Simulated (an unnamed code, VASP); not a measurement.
Two plane-wave programs on NaCl

```
CELL_PARAMETERS angstrom
2.86000 0.01430 0.01430
0.01430 2.86000 0.01430
0.01430 0.01430 2.86000
ATOMIC_POSITIONS crystal
Na 0.00000 0.00000 0.00000
Cl 0.50000 0.50000 0.50000
```

Change from the starting cell: equal xy, yz and zx shear strains of +1 %, PAW files.

Alike in both runs: task electric field gradients; functional PBE; k mesh 8 × 8 × 8; occupations fermi-dirac, width 0.02 eV; no spin polarisation.

```csv
,VASP,unnamed code
version,VASP 6.6.1,unnamed code
potentials or method,"VASP PAW PBE potentials, release 64 (Na_pv, Cl)","PAW with the unnamed code's default frozen-core files, scalar-relativistic"
plane-wave cutoff (eV),400,420
valence electrons in the cell,14,16
```

The unnamed code gave:

- gap on the k mesh at the Fermi level (eV): 4.37
- pressure (GPa): 65.0
- traceless stress, the component that is largest in VASP (GPa): -0.68
- size of Vzz on the site where it differs most (V/Å²): 2.0

What did VASP give for the same quantities?

gap on the k mesh at the Fermi level (eV): 4.42; pressure (GPa): 64.9; traceless stress, the component that is largest in VASP (GPa): -0.70; size of Vzz on the site where it differs most (V/Å²): 2.1.

Both programs put the cell under a high pressure, so it lies far from rest at this level. The functional is the same, so the differences come from potentials, cutoffs and numerics. VASP's potentials hold 14 valence electrons a cell and the unnamed code's 16, so a difference there can come from the potentials and not from the codes.

Noted on VASP's run: the cell as given lies far from equilibrium.

How long it took:

- unnamed code: 0.99 s of wall time on 1 thread of an AMD EPYC 9B45 (Zen 5), started by `dft run input.yaml --threads 1 --pin off --max-ram 3072MiB --backend cpu --events-out ev --progress --plain --runs-dir out`.

Each time is that of a single run on a shared host, so it is rough. A time includes anything else that the run computed. The unnamed code was a development build.
